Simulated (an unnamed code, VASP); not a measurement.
# Two plane-wave programs on Te2Mo

```
Te Mo
1.0
     3.49712    0.00000    0.00000
    -1.74856    3.02859    0.00000
     0.00000    0.00000   13.71004
Te Mo
4 2
Direct
  0.33333 0.66667 0.11740
  0.55801 0.33333 0.58982
  0.66667 0.33333 0.88260
  0.33333 0.66667 0.38246
  0.33333 0.66667 0.75007
  0.66667 0.33333 0.24993
```

Alike in both runs: task single point; functional PBE; dispersion D3(BJ); k mesh 9 × 9 × 2; occupations gaussian, width 0.05 eV; no spin polarisation.

|  | VASP | unnamed code |
| --- | --- | --- |
| version | VASP 6.6.1 | unnamed code |
| potentials or method | VASP PAW PBE potentials, release 64 (Te, Mo_sv) | scalar-relativistic, plane waves, PAW |
| plane-wave cutoff (eV) | 500 | 420 |
| valence electrons in the cell | 52 | 92 |

```csv
,VASP,unnamed code,unnamed code less VASP
gap on the k mesh at the Fermi level (eV),0.19,0.19,+0.001
least direct gap on the mesh (eV),0.67,0.67,0.000
pressure (GPa),-2.9,-2.9,+0.01
"traceless stress, the component that is largest in VASP (GPa)",-1.90,-1.93,-0.035
rms of the force components (eV/Å),0.773,0.776,+0.0026
```

Atom by atom the forces differ by 0.007 eV/Å (rms over components). VASP's potentials hold 52 valence electrons a cell and the unnamed code's 92, so a difference there can come from the potentials and not from the codes.

Spin-orbit coupling is off throughout.

Time and hardware:

|  | VASP | unnamed code |
| --- | --- | --- |
| wall time | not given | 77 s |
| run on | 1 core | 2 threads |
| processor | virtual AMD Turin | Arm Neoverse N1 |
| launch command | `mpirun -np 1 vasp_std > vasp.out` | `dft run input.yaml --threads 2 --pin off --max-ram 4096MiB --backend cpu --events-out ev --progress --plain --runs-dir out` |

Each run was timed once on a host shared with other jobs, which can slow it. A run may also have computed things that aren't shown. The unnamed code was a development build. These times show the scale of the cost.
